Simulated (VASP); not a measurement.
# Au (Fm-3m) in VASP: further runs

Au is run at these levels: PBEsol; tasks: single point, relaxation of cell and atoms.

Program: VASP 6.6.1. These are calculated values, not measurements. Logs are shortened: lines on timing, memory, paths and dates and some standing lists are left out, and cuts for length are marked.

### Step 1. The cell of the first run

The structure is cubic, space group Fm-3m (No. 225). The conventional cell has a = 4.082 Å, b = 4.082 Å, c = 4.082 Å, α = 90.00°, β = 90.00°, γ = 90.00°. Au (site symmetry m-3m) has 12 Au at 2.89 Å within 3.8 Å.

### Step 2. Single point, PBEsol

Contents of INCAR:

```
PREC = Accurate
ENCUT = 500
EDIFF = 1E-6
ISMEAR = -1
SIGMA = 0.05
LREAL = F
LASPH = T
NELM = 120
ALGO = Normal
ISIF = 2
LWAVE = F
LCHARG = F
GGA = PS
NBANDS = 12
GGA_COMPAT = F
```

Contents of KPOINTS:

```
Automatic mesh
0
Gamma
  9 9 9
```

Contents of POSCAR:

```
Au
1.0
    0.0000000000      2.0411754633      2.0411754633
    2.0411754633      0.0000000000      2.0411754633
    2.0411754633      2.0411754633      0.0000000000
Au
1
Direct
    0.0000000000      0.0000000000      0.0000000000
```

Potentials or basis: VASP PAW PBE potentials, release 64 (Au).

Launch:

```sh
$ cat potpaw_PBE.64/Au/POTCAR > POTCAR
$ mpirun -np 1 vasp_std > vasp.out
```

OUTCAR:

```text
PREC = Accurate
   ENCUT = 500
   EDIFF = 1E-6
   ISMEAR = -1
   LREAL = F
   LASPH = T
   NELM = 120
   ISIF = 2
   GGA = PS

 ion  position               nearest neighbor table
   1  0.000  0.000  0.000-

  LATTYP: Found a face centered cubic cell.
 ALAT       =     4.0823509266

  Lattice vectors:

 A1 = (   0.0000000000,   2.0411754633,   2.0411754633)
 A2 = (   2.0411754633,   0.0000000000,   2.0411754633)
 A3 = (   2.0411754633,   2.0411754633,   0.0000000000)

Analysis of symmetry for initial positions (statically):
=====================================================================
 Subroutine PRICEL returns:
 Original cell was already a primitive cell.

 Routine SETGRP: Setting up the symmetry group for a
 face centered cubic supercell.

 Subroutine GETGRP returns: Found 48 space group operations
 (whereof 48 operations were pure point group operations)
 out of a pool of 48 trial point group operations.

The static configuration has the point symmetry O_h .

Analysis of symmetry for dynamics (positions and initial velocities):
=====================================================================
 Subroutine PRICEL returns:
 Original cell was already a primitive cell.

 Routine SETGRP: Setting up the symmetry group for a
 face centered cubic supercell.

 Subroutine GETGRP returns: Found 48 space group operations
 (whereof 48 operations were pure point group operations)
 out of a pool of 48 trial point group operations.

The dynamic configuration has the point symmetry O_h .

 Subroutine INISYM returns: Found 48 space group operations
 (whereof 48 operations are pure point group operations),
 and found     1 'primitive' translations

----------------------------------------------------------------------------------------

                                     Primitive cell

  volume of cell :      17.0087

  direct lattice vectors                    reciprocal lattice vectors
     0.000000000  2.041175463  2.041175463    -0.244956893  0.244956893  0.244956893
     2.041175463  0.000000000  2.041175463     0.244956893 -0.244956893  0.244956893
     2.041175463  2.041175463  0.000000000     0.244956893  0.244956893 -0.244956893

  length of vectors
     2.886658023  2.886658023  2.886658023     0.424277785  0.424277785  0.424277785

  position of ions in fractional coordinates (direct lattice)
     0.000000000  0.000000000  0.000000000

  ion indices of the primitive-cell ions
   primitive index   ion index
                 1           1

----------------------------------------------------------------------------------------

 KPOINTS: Automatic mesh

Automatic generation of k-mesh.
 Grid dimensions read from file:
 generate k-points for:    9    9    9

 Generating k-lattice:

  Cartesian coordinates                     Fractional coordinates (reciprocal lattice)
    -0.027217433  0.027217433  0.027217433     0.111111111  0.000000000  0.000000000
     0.027217433 -0.027217433  0.027217433     0.000000000  0.111111111  0.000000000
     0.027217433  0.027217433 -0.027217433     0.000000000  0.000000000  0.111111111

  Length of vectors
     0.047141976  0.047141976  0.047141976

  Shift w.r.t. Gamma in fractional coordinates (k-lattice)
     0.000000000  0.000000000  0.000000000

 Subroutine IBZKPT returns following result:
 ===========================================

 Found     35 irreducible k-points:

 Following reciprocal coordinates:
            Coordinates               Weight
  0.000000  0.000000  0.000000      1.000000
  0.111111  0.000000  0.000000      8.000000
  0.222222  0.000000  0.000000      8.000000
  0.333333  0.000000  0.000000      8.000000
  0.444444  0.000000  0.000000      8.000000
  0.111111  0.111111  0.000000      6.000000
[... 16 lines left out ...]
 -0.333333  0.333333  0.000000     12.000000
  0.444444  0.444444  0.000000      6.000000
 [... further k-points ...]
   k-points           NKPTS =     35   k-points in BZ     NKDIM =     35   number of bands    NBANDS=     12
   number of dos      NEDOS =    301   number of ions     NIONS =      1
   total plane-waves  NPLWV =  13824
   dimension x,y,z NGX =    24 NGY =   24 NGZ =   24
   dimension x,y,z NGXF=    48 NGYF=   48 NGZF=   48
   ions per type =               1
   NGX,Y,Z   is equivalent  to a cutoff of  13.82, 13.82, 13.82 a.u.
   NGXF,Y,Z  is equivalent  to a cutoff of  27.64, 27.64, 27.64 a.u.
 SYSTEM =  unknown system
   PREC   = accura    normal or accurate (medium, high low for compatibility)
   ISTART =      0    job   : 0-new  1-cont  2-samecut
   ICHARG =      2    charge: 1-file 2-atom 10-const
   ISPIN  =      1    spin polarized calculation?
   LNONCOLLINEAR =      F non collinear calculations
   LSORBIT =      F    spin-orbit coupling
   LASPH  =      T    aspherical Exc in radial PAW
   ENCUT  =  500.0 eV  36.75 Ry    6.06 a.u.   5.26  5.26  5.26*2*pi/ulx,y,z
   NELM   =    120;   NELMIN=  2; NELMDL= -5     # of ELM steps
   EDIFF  = 0.1E-05   stopping-criterion for ELM
   LREAL  =      F    real-space projection
   EDIFFG = 0.1E-04   stopping-criterion for IOM
   NSW    =      0    number of steps for IOM
   IBRION =     -1    ionic relax: 0-MD 1-quasi-New 2-CG
   NFREE  =      0    steps in history (QN), initial steepest desc. (CG)
   ISIF   =      2    stress and relaxation
   ISYM   =      2    0-nonsym 1-usesym 2-fastsym
   POTIM  = 0.5000    time-step for ionic-motion
   TEBEG  =    0.0;   TEEND  =   0.0 temperature during run
   PSTRESS=    0.0 pullay stress
   NELECT =      11.0000    total number of electrons
   NUPDOWN=      -1.0000    fix difference up-down
   EMIN   =  10.00;   EMAX   =-10.00  energy-range for DOS
   EFERMI =   0.00;   METHOD = LEGACY
   ISMEAR =    -1;   SIGMA  =   0.05  broadening in eV -4-tet -1-fermi 0-gaus
   EFERMI_NEDOS =   21; number of points for ismear=-14 and -15
   IALGO  =     38    algorithm
   IMIX   =      4    mixing-type and parameters
     AMIX     =   0.40;   BMIX     =  1.00
     AMIX_MAG =   1.60;   BMIX_MAG =  1.00
  volume/ion in A,a.u.               =      17.01       114.78
  Fermi-wavevector in a.u.,A,eV,Ry     =   1.415735  2.675352 27.270244  2.004306
  Thomas-Fermi vector in A             =   2.537143
   LORBIT       =      0    0 simple, 1 ext, 2 COOP (PROOUT), +10 PAW based schemes
   GGA     = PS    functional components
   LHFCALC =     F    Hartree Fock is set to
   AEXX    =    0.0000 exact exchange contribution
   IVDW    =     0    specifies the selected vdW correction
   LEPSILON=     F    determine dielectric tensor
   LRPA    =     F    only Hartree local field effects (RPA)
 non-spin polarized calculation
  energy-cutoff  :      500.00
  volume of cell :       17.01
 maximum number of plane-waves:       444
 NGX is ok and might be reduce to    24

 number of electron      11.0000000 magnetization

 Free energy of the ion-electron system (eV)
  ---------------------------------------------------
  ext. energy  EPLUGINS =         0.00000000
  ---------------------------------------------------
  free energy    TOTEN  =        -3.94859840 eV

  energy without entropy =       -3.94810517  energy(sigma->0) =       -3.94835178

 E-fermi :   9.2812     XC(G=0): -12.8950

 val. band max:        8.9170225363   @ k =   0.4444   0.3333   0.0000
 cond. band min:       9.3352752654   @ k =   0.4444   0.4444   0.0000
 fundamental gap:      0.4182527291
 Fermi energy:         9.2811693111

 k-point     1 :       0.0000    0.0000    0.0000
  band No.  band energies     occupation
      1      -0.6301      2.00000
      2       4.6267      2.00000
      3       4.6267      2.00000
      4       4.6267      2.00000
      5       6.1608      2.00000
      6       6.1608      2.00000
      7      23.8100      0.00000
      8      27.8124      0.00000
      9      27.8124      0.00000
     10      27.8124      0.00000
     11      32.6850      0.00000
     12      37.3733      0.00000

 k-point     2 :       0.1111    0.0000    0.0000
  band No.  band energies     occupation
      1      -0.2060      2.00000
      2       4.4980      2.00000
      3       4.7629      2.00000
      4       4.7629      2.00000
      5       6.1075      2.00000
      6       6.1075      2.00000
      7      24.2351      0.00000
      8      25.6148      0.00000
      9      28.3088      0.00000
     10      28.3088      0.00000
     11      33.0876      0.00000
     12      35.3901      0.00000

 k-point     3 :       0.2222    0.0000    0.0000
  band No.  band energies     occupation
      1       0.8848      2.00000
      2       4.3965      2.00000
      3       4.9211      2.00000
      4       4.9211      2.00000
      5       6.2166      2.00000
      6       6.2166      2.00000
      7      21.5247      0.00000
      8      24.9941      0.00000
      9      29.2531      0.00000
     10      29.2531      0.00000
     11      30.9814      0.00000
     12      32.6574      0.00000
[... 286 lines left out ...]
 k-point    23 :      -0.3333    0.3333    0.0000
  band No.  band energies     occupation
      1       3.1358      2.00000
      2       3.9460      2.00000
      3       4.8143      2.00000
      4       6.0431      2.00000
      5       6.9185      2.00000
      6      11.7135      0.00000
      7      15.7329      0.00000
      8      16.4445      0.00000
      9      23.5873      0.00000
     10      26.2815      0.00000
     11      34.5362      0.00000
     12      35.0347      0.00000

 k-point    24 :       0.4444    0.4444    0.0000
  band No.  band energies     occupation
      1       2.2698      2.00000
      2       2.6009      2.00000
      3       7.2886      2.00000
      4       7.5514      2.00000
      5       7.5514      2.00000
      6       9.3353      0.50621
      7      16.2444      0.00000
      8      19.5732      0.00000
      9      19.5732      0.00000
     10      26.3847      0.00000
     11      28.9911      0.00000
     12      37.0056      0.00000

 [... further k-points ...]

------------------------ aborting loop because EDIFF is reached ----------------------------------------

  FORCE on cell =-STRESS in cart. coord.  units (eV):
  Direction    XX          YY          ZZ          XY          YZ          ZX
  --------------------------------------------------------------------------------------
  -------------------------------------------------------------------------------------
  Total       -0.0298053     -0.0298053     -0.0298053      0.0000000      0.0000000      0.0000000
  in kB       -2.8075900     -2.8075900     -2.8075900      0.0000000      0.0000000      0.0000000
  external PRESSURE =      -2.8075900 kB  Pullay stress =       0.0000000 kB

 VOLUME and BASIS-vectors are now :
 -----------------------------------------------------------------------------
  energy-cutoff  :      500.00
  volume of cell :       17.01
      direct lattice vectors                 reciprocal lattice vectors
     0.000000000  2.041175463  2.041175463    -0.244956893  0.244956893  0.244956893
     2.041175463  0.000000000  2.041175463     0.244956893 -0.244956893  0.244956893
     2.041175463  2.041175463  0.000000000     0.244956893  0.244956893 -0.244956893

 POSITION                                       TOTAL-FORCE (eV/Angst)
 -----------------------------------------------------------------------------------
      0.00000      0.00000      0.00000         0.000000     -0.000000      0.000000
 -----------------------------------------------------------------------------------
    total drift:                                0.000000      0.000000     -0.000000

  FREE ENERGIE OF THE ION-ELECTRON SYSTEM (eV)
  ---------------------------------------------------
  free  energy   TOTEN  =        -3.9485983960 eV

  energy  without entropy=       -3.9481051715  energy(sigma->0) =       -3.94835178
```

It took 11 s on 1 thread of Intel Xeon 8259CL, shared host; peak memory 0.14 GiB.

What came out:

```
Free energy            : -3.9486 eV
Pressure               : -0.3 GPa
Band gap on the k mesh : zero (an odd number of electrons rules out a gap without spin polarisation)
```

Caveat: the PAW data sets were made with another functional, which shifts forces and pressure a little; spin-orbit coupling is left out, which moves the levels of the heavy elements.

### Step 3. Relaxation of cell and atoms, PBEsol

This run uses another cell than the first one, of 16.85 Å³/atom.

Contents of INCAR:

```
  PREC = Accurate
  ENCUT = 500
  EDIFF = 1E-7
  ISMEAR = -1
  SIGMA = 0.05
  LREAL = F
  LASPH = T
  NELM = 120
  ALGO = Normal
  ISIF = 3
  LWAVE = F
  LCHARG = F
  GGA = PS
  IBRION = 2
  NSW = 50
  EDIFFG = -0.02
  GGA_COMPAT = F
  NELMIN = 4
```

KPOINTS is that of step 2.

Contents of POSCAR:

```
Au
1.0
    0.0000000000      2.0350000000      2.0350000000
    2.0350000000      0.0000000000      2.0350000000
    2.0350000000      2.0350000000      0.0000000000
Au
1
Direct
    0.0000000000      0.0000000000      0.0000000000
```

Potentials or basis: VASP PAW PBE potentials, release 64 (Au).

Launch:

```sh
$ cat potpaw_PBE.64/Au/POTCAR > POTCAR
$ mpirun -np 1 vasp_std > vasp.out
```

It took 22 s on 1 thread of Intel Xeon 8259CL, shared host; peak memory 0.14 GiB.

Results (log left out):

```
Free energy                           : -3.9485 eV
Relaxed volume                        : 16.98 Å³/atom
Relaxed cell                          : a = 2.885 Å, b = 2.885 Å, c = 2.885 Å, α = 60.00°, β = 60.00°, γ = 60.00°
Space group after relaxing (to 0.1 Å) : Fm-3m (No. 225)
Energy gained by relaxing             : 0.5 meV/atom
Ionic steps                           : 3
Pressure after relaxing               : 0.0 GPa
Band gap on the k mesh                : zero (an odd number of electrons rules out a gap without spin polarisation)
```

The path:
```
step  energy change (eV)  largest force (eV/Å)  pressure (GPa)  volume (Å³)
   1              0.0000                0.0000            1.36        16.85
   2              0.0010                0.0000           -2.22        17.20
   3             -0.0005                0.0000            0.00        16.98
```

Final structure:
```
CELL_PARAMETERS angstrom
0.00000 2.04011 2.04011
2.04011 0.00000 2.04011
2.04011 2.04011 0.00000
ATOMIC_POSITIONS crystal
Au 0.00000 0.00000 0.00000
```

Levels at points of the mesh, in eV from the Fermi level:
| k point | band 4 | band 5 | band 6 | band 7 | band 8 | band 9 |
| --- | --- | --- | --- | --- | --- | --- |
| (0.00, 0.00, 0.00) | -4.66 | -3.12 | -3.12 | 14.53 | 18.54 | 18.54 |

Caveat: the PAW data sets were made with another functional, which shifts forces and pressure a little; spin-orbit coupling is left out, which moves the levels of the heavy elements.

[end of part 1 of 3]

The gap in the log of VASP goes by the Fermi energy; the results here count the filled bands.